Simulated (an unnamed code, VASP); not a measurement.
One calculation of HfH3Cl, two programs

```
Hf H Cl
1.0
     1.94665   -2.74658    0.00000
     1.94665    2.74658    0.00000
     0.00000    0.00000    5.20396
Hf H Cl
1 3 1
Cartesian
  1.9466 0.0000 0.0000
  0.0000 0.0000 0.0000
  0.9733 1.3733 2.6020
  0.9733 -1.3733 2.6020
  0.0000 0.0000 2.6020
```

Change from the starting cell: species swapped into the CaTiO3 type (Cmmm, No. 65).

Alike in both runs: functional PBE; k mesh 3 × 3 × 3; occupations gaussian, width 0.15 eV; no spin polarisation.

The unnamed code relaxed the structure, and its values are those at the end. VASP's run is a single point on that final structure, the one shown.

|  | VASP | unnamed code |
| --- | --- | --- |
| version | VASP 6.6.1 | unnamed code |
| potentials or method | VASP PAW PBE potentials, release 64 (Hf_pv, H, Cl), cutoff 500 eV | scalar-relativistic, plane waves, PAW |
| valence electrons in the cell | 20 | 36 |

The unnamed code gave:

| Item | Value |
| --- | --- |
| gap on the k mesh at the Fermi level (eV) | none |
| pressure (GPa) | -0.1 |

**Question.** What did VASP give for the same quantities?

**Answer.** gap on the k mesh at the Fermi level (eV): none; pressure (GPa): -0.4.

A gap of «none» marks a metal or a gap that the smearing closes. With one functional, cell and mesh, what is left measures potentials, basis and numerics. VASP's potentials hold 20 valence electrons a cell and the unnamed code's 36, so a difference there can come from the potentials and not from the codes.

The k mesh is coarse, so the values compare programs but aren't converged. Neither program's run includes spin-orbit coupling.

How long it took:

- unnamed code: 12 s of wall time on 1 thread of an Intel Xeon 6975P-C (Granite Rapids), started by `dft run input.yaml --threads 1 --pin off --max-ram 2560MiB --backend cpu --events-out ev --progress --plain --runs-dir out`.

Each run was timed once on a host shared with other jobs, which can slow it. The unnamed code's time covers its whole relaxation, of 17 steps. The unnamed code was a development build.
